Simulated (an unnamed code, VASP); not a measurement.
# One calculation of Cu3O2, two programs

```xyz
5
Lattice="-1.9847 1.9847 3.6305 1.9847 -1.9847 3.6305 1.9847 1.9847 -3.6305" Properties=species:S:1:pos:R:3 pbc="T T T"
Cu    1.9847    0.0000    1.8152
Cu    0.0000    1.9847    1.8152
Cu    0.0000    0.0000    0.0000
O     1.9847    0.0000    0.0000
O     0.0000    1.9847    0.0000
```

Alike in both runs: task single point; functional PBEsol; k mesh 16 × 16 × 16; occupations gaussian, width 0.15 eV; no spin polarisation.

|  | VASP | unnamed code |
| --- | --- | --- |
| version | VASP 6.6.1 | unnamed code |
| potentials or method | VASP PAW PBE potentials, release 64 (Cu, O) | scalar-relativistic, plane waves, PAW |
| plane-wave cutoff (eV) | 520 | 420 |
| valence electrons in the cell | 45 | 69 |

|  | VASP | unnamed code | unnamed code less VASP |
| --- | --- | --- | --- |
| gap on the k mesh at the Fermi level (eV) | none | none | - |
| pressure (GPa) | 0.9 | 0.0 | -0.90 |
| traceless stress, the component that is largest in VASP (GPa) | 0.77 | -0.06 | -0.832 |

VASP's potentials were made for PBE, not for PBEsol. A gap of «none» marks a metal or a gap that the smearing closes. With one functional, cell and mesh, what is left measures potentials, basis and numerics. VASP's potentials hold 45 valence electrons a cell and the unnamed code's 69, so a difference there can come from the potentials and not from the codes.

How long it took:

|  | VASP | unnamed code |
| --- | --- | --- |
| wall time | not given | 77 s |
| run on | 1 core | 1 thread |
| processor | Intel Xeon Platinum 8488C (Sapphire Rapids) | Intel Xeon at 2.5 GHz (Skylake/Cascade Lake) |
| launch command | `mpirun -np 1 vasp_std > vasp.out` | `dft run input.yaml --threads 1 --pin off --max-ram 2560MiB --backend cpu --events-out ev --progress --plain --runs-dir out` |

Each run was timed once on a host shared with other jobs, which can slow it. A run may also have computed things that aren't shown. The unnamed code was a development build.
